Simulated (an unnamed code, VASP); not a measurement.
Te in VASP and in the unnamed code

Contents of INCAR:

```
SYSTEM = Te
ALGO = Normal
EDIFF = 1E-7
ENCUT = 520
GGA = PE
ISIF = 2
ISMEAR = 0
LASPH = .True.
LCHARG = .False.
LREAL = .False.
LWAVE = .False.
NBANDS = 27
NELM = 80
PREC = Accurate
SIGMA = 0.1
```

The input KPOINTS:

```
k-points
0
Gamma
  2 2 6
  0 0 0
```

File POSCAR:

```
Te
1.0
    7.5068496700      0.0000000000      0.0000000000
    0.0000000000      7.5068496700      0.0000000000
    0.0000000000      0.0000000000      2.7526453800
Te
6
Direct
    0.1767953900      0.3232046100      0.0000000000
    0.3232046100      0.8232046100      0.0000000000
    0.8232046100      0.6767953900      0.0000000000
    0.6767953900      0.1767953900      0.0000000000
    0.0000000000      0.0000000000      0.0000000000
    0.5000000000      0.5000000000      0.0000000000
```

Input for the unnamed code:

```yaml
crystal:
  lattice:
    - [7.50684967, 0.0, 0.0]
    - [0.0, 7.50684967, 0.0]
    - [0.0, 0.0, 2.75264538]
  atoms:
    - { symbol: Te, position: [0.17679539, 0.32320461, 0.0] }
    - { symbol: Te, position: [0.32320461, 0.82320461, 0.0] }
    - { symbol: Te, position: [0.82320461, 0.67679539, 0.0] }
    - { symbol: Te, position: [0.67679539, 0.17679539, 0.0] }
    - { symbol: Te, position: [0.0, 0.0, 0.0] }
    - { symbol: Te, position: [0.5, 0.5, 0.0] }
basis:
  ecutwfc: 420
kpoints:
  mp_grid: { grid: [2, 2, 6] }
hamiltonian:
  xc: pbe
scf:
  occupations: { method: gaussian, width: 0.1 }
  lower_state_search: "off"
output:
  forces: true
  stress: true
  eigenvalues: true
```

Alike in both runs: task single point; functional PBE; k mesh 2 × 2 × 6; occupations gaussian, width 0.1 eV; no spin polarisation.

```csv
,VASP,unnamed code
version,VASP 6.6.1,unnamed code
potentials or method,"VASP PAW PBE potentials, release 64 (Te)","scalar-relativistic, plane waves, PAW"
plane-wave cutoff (eV),520,420
valence electrons in the cell,36,96
```

```tsv
	VASP	unnamed code	unnamed code less VASP
gap on the k mesh at the Fermi level (eV)	none	none	-
rms of the force components (eV/Å)	0.431	0.428	-0.0026
```

Atom by atom the forces differ by 0.003 eV/Å (rms over components). A gap of «none» marks a metal or a gap that the smearing closes. VASP's potentials hold 36 valence electrons a cell and the unnamed code's 96, so a difference there can come from the potentials and not from the codes.

The k mesh is coarse, so the values compare programs but aren't converged. Neither program's run includes spin-orbit coupling.

Run times:

- unnamed code: 6.2 s of wall time on 1 thread of an Arm Neoverse V2, started by `dft run input.yaml --threads 1 --pin off --max-ram 2560MiB --backend cpu --events-out ev --progress --plain --runs-dir out`.

Each run was timed once on a shared host, so it is rough. A time includes anything else that the run computed. The unnamed code was a development build. These times show the scale of the cost.
